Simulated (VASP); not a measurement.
# Zr2N (P4_2/mnm) in VASP: further runs, part 2 of 2

VASP 6.6.1. The steps go on from the part before.

## 4. Relaxation of shape and atoms at fixed volume, PBEsol (16.20 Å³/atom)

This run uses another cell than the first one, of 16.20 Å³/atom.

Input file INCAR:

```
PREC     = Accurate       # precision mode
ENCUT    = 600            # plane-wave cutoff, eV
EDIFF    = 1E-6           # SCF threshold, eV
ISMEAR   = 0              # smearing method
SIGMA    = 0.1            # smearing width, eV
LREAL    = F              # projectors in reciprocal space
LASPH    = T              # aspherical terms in the spheres
NELM     = 80             # most SCF steps
ALGO     = Normal         # electronic algorithm
ISIF     = 4              # what is computed and relaxed
LWAVE    = F              # write WAVECAR
LCHARG   = F              # write CHGCAR
GGA      = PS             # functional
IBRION   = 2              # ionic algorithm
NSW      = 50             # ionic steps
EDIFFG   = -0.01          # ionic threshold
```

Input file KPOINTS:

```
Automatic mesh
0
Gamma
  8 8 10
```

Input file POSCAR:

```
Zr2N
1.0
    5.4232211045      0.0000000000      0.0000000000
    0.0000000000      5.4232211045      0.0000000000
    0.0000000000      0.0000000000      3.3050272937
Zr N
4 2
Direct
    0.2962523256      0.2962523256      0.0000000000
    0.7037476744      0.7037476744      0.0000000000
    0.7962523256      0.2037476744      0.5000000000
    0.2037476744      0.7962523256      0.5000000000
    0.0000000000      0.0000000000      0.0000000000
    0.5000000000      0.5000000000      0.5000000000
```

Potentials or basis: VASP PAW PBE potentials, release 64 (Zr_sv, N).

Run with:

```
$ cat potpaw_PBE.64/Zr_sv/POTCAR potpaw_PBE.64/N/POTCAR > POTCAR
$ mpirun -np 1 vasp_std > vasp.out
```

OUTCAR:

```text
PREC = Accurate
   ENCUT = 600
   EDIFF = 1E-6
   ISMEAR = 0
   LREAL = F
   LASPH = T
   NELM = 80
   ISIF = 4
   GGA = PS
   IBRION = 2
   NSW = 50
   EDIFFG = -0.01

 ion  position               nearest neighbor table
   1  0.296  0.296  0.000-   5 2.27   6 2.27   6 2.27   2 3.13   4 3.21   3 3.21   4 3.21   3 3.21
                             4 3.21   4 3.21   3 3.21   3 3.21   2 3.90   2 3.90
   2  0.704  0.704  0.000-   5 2.27   6 2.27   6 2.27   1 3.13   4 3.21   3 3.21   4 3.21   3 3.21
                             3 3.21   3 3.21   4 3.21   4 3.21   1 3.90   1 3.90
   3  0.796  0.204  0.500-   6 2.27   5 2.27   5 2.27   4 3.13   1 3.21   1 3.21   2 3.21   2 3.21
                             2 3.21   2 3.21   1 3.21   1 3.21   4 3.90   4 3.90
   4  0.204  0.796  0.500-   6 2.27   5 2.27   5 2.27   3 3.13   1 3.21   1 3.21   2 3.21   2 3.21
                             1 3.21   1 3.21   2 3.21   2 3.21   3 3.90   3 3.90
   5  0.000  0.000  0.000-   1 2.27   2 2.27   3 2.27   4 2.27   3 2.27   4 2.27
   6  0.500  0.500  0.500-   3 2.27   4 2.27   1 2.27   2 2.27   1 2.27   2 2.27

  LATTYP: Found a simple tetragonal cell.
 ALAT       =     5.4232211045
 C/A-ratio  =     0.6094214545

  Lattice vectors:

 A1 = (   5.4232211045,   0.0000000000,   0.0000000000)
 A2 = (   0.0000000000,   5.4232211045,   0.0000000000)
 A3 = (   0.0000000000,   0.0000000000,   3.3050272937)

Analysis of symmetry for initial positions (statically):
=====================================================================
 Subroutine PRICEL returns:
 Original cell was already a primitive cell.

 Routine SETGRP: Setting up the symmetry group for a
 simple tetragonal supercell.

 Subroutine GETGRP returns: Found 16 space group operations
 (whereof  8 operations were pure point group operations)
 out of a pool of 16 trial point group operations.

The static configuration has the point symmetry D_2h.
 The point group associated with its full space group is D_4h.

Analysis of symmetry for dynamics (positions and initial velocities):
[... 148 lines left out ...]
   IVDW    =     0    specifies the selected vdW correction
   LEPSILON=     F    determine dielectric tensor
   LRPA    =     F    only Hartree local field effects (RPA)
 conjugate gradient relaxation of ions
 non-spin polarized calculation
 Gauss-broadening in eV      SIGMA  =   0.10
  energy-cutoff  :      600.00
  volume of cell :       97.21
 maximum number of plane-waves:      3297
 NGX is ok and might be reduce to    48

--------------------------------------- Ionic step        1  -------------------------------------------

 number of electron      58.0000000 magnetization

 Free energy of the ion-electron system (eV)
  ---------------------------------------------------
  ext. energy  EPLUGINS =         0.00000000
  ---------------------------------------------------
  free energy    TOTEN  =       -61.78057938 eV

  energy without entropy =      -61.76759134  energy(sigma->0) =      -61.77408536

------------------------ aborting loop because EDIFF is reached ----------------------------------------

  FORCE on cell =-STRESS in cart. coord.  units (eV):
  Direction    XX          YY          ZZ          XY          YZ          ZX
  --------------------------------------------------------------------------------------
  -------------------------------------------------------------------------------------
  Total       -3.0727109     -3.0727109     -3.2669198     -0.0000000      0.0000000      0.0000000
  in kB      -50.6457034    -50.6457034    -53.8467356     -0.0000000      0.0000000      0.0000000
  external PRESSURE =     -51.7127141 kB  Pullay stress =       0.0000000 kB
[... 107 lines left out ...]
--------------------------------------- Ionic step        4  -------------------------------------------

 number of electron      58.0000001 magnetization

 Free energy of the ion-electron system (eV)
  ---------------------------------------------------
  ext. energy  EPLUGINS =         0.00000000
  ---------------------------------------------------
  free energy    TOTEN  =       -61.78130712 eV

  energy without entropy =      -61.76858952  energy(sigma->0) =      -61.77494832

 E-fermi :   9.5128     XC(G=0): -11.8166

 val. band max:        9.5090221937   @ k =   0.3750   0.3750   0.2000
 cond. band min:       9.5292302192   @ k =   0.2500   0.2500   0.1000
 fundamental gap:      0.0202080254
 Fermi energy:         9.5128374837

 k-point     1 :       0.0000    0.0000    0.0000
  band No.  band energies     occupation
      1     -39.0897      2.00000
      2     -38.9512      2.00000
      3     -38.9512      2.00000
      4     -38.8959      2.00000
      5     -18.0108      2.00000
      6     -17.4283      2.00000
[... 877 lines left out ...]
     33      11.4950      0.00000
     34      11.4950      0.00000

 [... further k-points ...]

------------------------ aborting loop because EDIFF is reached ----------------------------------------

  FORCE on cell =-STRESS in cart. coord.  units (eV):
  Direction    XX          YY          ZZ          XY          YZ          ZX
  --------------------------------------------------------------------------------------
  -------------------------------------------------------------------------------------
  Total       -3.0636443     -3.0636443     -3.0922278      0.0000000      0.0000000      0.0000000
  in kB      -50.4962649    -50.4962649    -50.9673902      0.0000000      0.0000000      0.0000000
  external PRESSURE =     -50.6533067 kB  Pullay stress =       0.0000000 kB
[... 21 lines left out ...]
  FREE ENERGIE OF THE ION-ELECTRON SYSTEM (eV)
  ---------------------------------------------------
  free  energy   TOTEN  =       -61.7813071184 eV

  energy  without entropy=      -61.7685895205  energy(sigma->0) =      -61.77494832

 reached required accuracy - stopping structural energy minimisation
```

CONTCAR:

```text
Zr2N
   1.00000000000000
     5.4262804486844587    0.0000000000000000    0.0000000000000000
    -0.0000000000000000    5.4262804486844587    0.0000000000000000
     0.0000000000000000    0.0000000000000000    3.3013015866461588
  Zr              N
     4     2
Direct
     0.2969624211883866    0.2969624211883866    1.0000000000000000
     0.7030375788116136    0.7030375788116136    0.0000000000000000
     0.7969624211883864    0.2030375788116135    0.5000000000000000
     0.2030375788116135    0.7969624211883864    0.5000000000000000
     0.0000000000000000    1.0000000000000000    0.0000000000000000
     0.5000000000000000    0.5000000000000000    0.5000000000000000

  0.00000000E+00  0.00000000E+00  0.00000000E+00
  0.00000000E+00  0.00000000E+00  0.00000000E+00
  0.00000000E+00  0.00000000E+00  0.00000000E+00
  0.00000000E+00  0.00000000E+00  0.00000000E+00
  0.00000000E+00  0.00000000E+00  0.00000000E+00
  0.00000000E+00  0.00000000E+00  0.00000000E+00
```

Wall time 11 min (1 thread of Intel Xeon Platinum 8488C (Sapphire Rapids), shared host); peak memory 0.44 GiB.

Results:

```yaml
Free_energy: -61.7813 eV
Energy_gained_by_relaxing: 0.1 meV/atom
Ionic_steps: 4
Pressure_after_relaxing: -5.1 GPa
Largest_force_after_relaxing: 0.004 eV/Å
Band_gap_on_the_k_mesh: zero (bands 29 and 30 overlap by 2.51 eV)
```

Forces on the atoms (eV/Å):
```
Zr  -0.003 -0.003  0.000
Zr   0.003  0.003  0.000
Zr  -0.003  0.003  0.000
Zr   0.003 -0.003  0.000
N    0.000  0.000  0.000
N    0.000  0.000  0.000
```

The path:
| step | energy change (eV) | largest force (eV/Å) | pressure (GPa) | volume (Å³) |
| --- | --- | --- | --- | --- |
| 1 | 0.0000 | 0.0594 | -5.17 | 97.21 |
| 2 | -0.0006 | 0.0290 | -5.11 | 97.21 |
| 3 | -0.0007 | 0.0094 | -5.07 | 97.21 |
| 4 | -0.0007 | 0.0038 | -5.07 | 97.21 |

Final structure:
```
Zr N
1.0
     5.42628    0.00000    0.00000
     0.00000    5.42628    0.00000
     0.00000    0.00000    3.30130
Zr N
4 2
Direct
  0.29696 0.29696 0.00000
  0.70304 0.70304 0.00000
  0.79696 0.20304 0.50000
  0.20304 0.79696 0.50000
  0.00000 0.00000 0.00000
  0.50000 0.50000 0.50000
```

Caveat: the PAW data sets were made with another functional, which shifts forces and pressure a little.

The gap in the log of VASP goes by the Fermi energy; the results here count the filled bands.